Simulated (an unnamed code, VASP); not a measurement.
## One calculation of H2O, two programs

The input INCAR:

```
PREC     = Accurate       # precision mode
ENCUT    = 1000           # plane-wave cutoff, eV
EDIFF    = 1E-6           # SCF threshold, eV
ISMEAR   = 0              # smearing method
SIGMA    = 0.05           # smearing width, eV
LREAL    = False          # projectors in reciprocal space
LASPH    = True           # aspherical terms in the spheres
NELM     = 120            # most SCF steps
ALGO     = Normal         # electronic algorithm
ISIF     = 2              # what is computed and relaxed
LWAVE    = False          # write WAVECAR
LCHARG   = False          # write CHGCAR
LDIPOL   = True         
IDIPOL   = 3            
DIPOL    = 0.5 0.5 0.696
GGA      = PE             # functional
IVDW     = 12             # dispersion correction
NBANDS   = 11             # bands
GGA_COMPAT= False        
NELMDL   = -8
```

KPOINTS

```
regular mesh
0
Gamma
  2 2 1
```

Contents of POSCAR:

```
H2O
1.0
    8.1097874832      0.0000000000      0.0000000000
    0.0000000000      8.1227572128      0.0000000000
    0.0000000000      0.0000000000     27.4762880699
O H
1 2
Direct
   -0.0291220852      0.9665467849      0.7027635266
    0.0148202978      1.0372626577      0.6770466798
    0.0583936006      0.8873948241      0.7085668944
```

Input for the unnamed code:

```yaml
crystal:
  lattice:
    - [8.1097874832, 0.0, 0.0]
    - [0.0, 8.1227572128, 0.0]
    - [0.0, 0.0, 27.4762880699]
  atoms:
    - { symbol: O, position: [-0.0291220852, 0.9665467849, 0.7027635266] }
    - { symbol: H, position: [0.0148202978, 1.0372626577, 0.6770466798] }
    - { symbol: H, position: [0.0583936006, 0.8873948241, 0.7085668944] }
basis:
  ecutwfc: 420
kpoints:
  mp_grid: { grid: [2, 2, 1] }
hamiltonian:
  xc: pbe
  dispersion: d3bj
scf:
  occupations: { method: gaussian, width: 0.05 }
output:
  forces: true
  eigenvalues: true
  write_density: true
  volumetric_format: npy
efield:
  axis: 3
  dipole_correction: true
  ramp_width: 0.04
```

Alike in both runs: task single point; functional PBE; dispersion D3(BJ); k mesh 2 × 2 × 1; occupations gaussian, width 0.05 eV; no spin polarisation.

|  | VASP | unnamed code |
| --- | --- | --- |
| version | VASP 6.6.1 | unnamed code |
| potentials or method | VASP PAW PBE potentials, release 64 (O_h, H_h) | scalar-relativistic, plane waves, PAW |
| plane-wave cutoff (eV) | 1000 | 420 |
| valence electrons in the cell | 8 | 8 |

|  | VASP | unnamed code | unnamed code less VASP |
| --- | --- | --- | --- |
| gap on the k mesh at the Fermi level (eV) | 6.06 | 6.05 | -0.006 |
| rms of the force components (eV/Å) | 0.185 | 0.185 | +0.0004 |

Atom by atom the forces differ by 0.006 eV/Å (rms over components).

How long it took:

|  | unnamed code | VASP |
| --- | --- | --- |
| wall time | 1.6 s | not given |
| run on | 4 threads | 1 core |
| processor | Intel Xeon 6975P-C (Granite Rapids) | Intel Xeon Platinum 8375C (Ice Lake) |
| launch command | `dft run input.yaml --threads 4 --pin off --max-ram 10240MiB --backend cpu --events-out ev --progress --plain --runs-dir out` | `mpirun -np 1 vasp_std > vasp.out` |

Each time is that of a single run on a host shared with other jobs, which can slow it. A run may also have computed things that aren't shown. The unnamed code was a development build.
